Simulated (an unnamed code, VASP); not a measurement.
**One calculation of Mo, two programs**

File INCAR:

```
SYSTEM = Mo
  PREC = Accurate
  ENCUT = 520
  EDIFF = 1E-6
  ISMEAR = 0
  SIGMA = 0.15
  LREAL = .FALSE.
  LASPH = .TRUE.
  NELM = 80
  ALGO = Fast
  ISIF = 2
  LWAVE = .FALSE.
  LCHARG = .FALSE.
  GGA = PS
  NBANDS = 36
```

File KPOINTS:

```
regular mesh
0
G
  18 18 6
  0 0 0
```

File POSCAR:

```
Mo
1.0
   -1.5710000000      1.5710000000     -1.5710000000
   -1.5710000000     -1.5710000000      1.5710000000
   -1.2568000000      6.2840000000      6.2840000000
Mo
4
Direct
   -0.3500000000     -0.3500000000      0.8750000000
    0.4500000000      0.4500000000      0.1250000000
   -0.1500000000     -0.1500000000      0.3750000000
    0.2500000000      0.2500000000      0.6250000000
```

Input for the unnamed code:

```yaml
crystal:
  lattice:
    - [-1.571, 1.571, -1.571]
    - [-1.571, -1.571, 1.571]
    - [-1.2568, 6.284, 6.284]
  atoms:
    - { symbol: Mo, position: [-0.35, -0.35, 0.875] }
    - { symbol: Mo, position: [0.45, 0.45, 0.125] }
    - { symbol: Mo, position: [-0.15, -0.15, 0.375] }
    - { symbol: Mo, position: [0.25, 0.25, 0.625] }
basis:
  ecutwfc: 420
kpoints:
  mp_grid: { grid: [18, 18, 6] }
hamiltonian:
  xc: pbesol
scf:
  occupations: { method: gaussian, width: 0.15 }
output:
  forces: true
  stress: true
  eigenvalues: true
```

Alike in both runs: task single point; functional PBEsol; k mesh 18 × 18 × 6; occupations gaussian, width 0.15 eV; no spin polarisation.

|  | VASP | unnamed code |
| --- | --- | --- |
| version | VASP 6.6.1 | unnamed code |
| potentials or method | VASP PAW PBE potentials, release 64 (Mo_sv) | scalar-relativistic, plane waves, PAW |
| plane-wave cutoff (eV) | 520 | 420 |
| valence electrons in the cell | 56 | 56 |

|  | VASP | unnamed code | unnamed code less VASP |
| --- | --- | --- | --- |
| gap on the k mesh at the Fermi level (eV) | none | none | - |
| pressure (GPa) | 4.4 | 3.6 | -0.78 |
| traceless stress, the component that is largest in VASP (GPa) | 5.43 | 5.00 | -0.430 |
| rms of the force components (eV/Å) | 1.117 | 1.050 | -0.0670 |

VASP's potentials were made for PBE, not for PBEsol. Atom by atom the forces differ by 0.070 eV/Å (rms over components). A gap of «none» marks a metal or a gap that the smearing closes.

Time and hardware:

- unnamed code: 32 s of wall time on 2 threads of an Arm Neoverse V2, started by `dft run input.yaml --threads 2 --pin off --max-ram 5120MiB --backend cpu --events-out ev --progress --plain --runs-dir out`.

Each run was timed once on a host shared with other jobs, which can slow it. A run may also have computed things that aren't shown. The unnamed code was a development build.
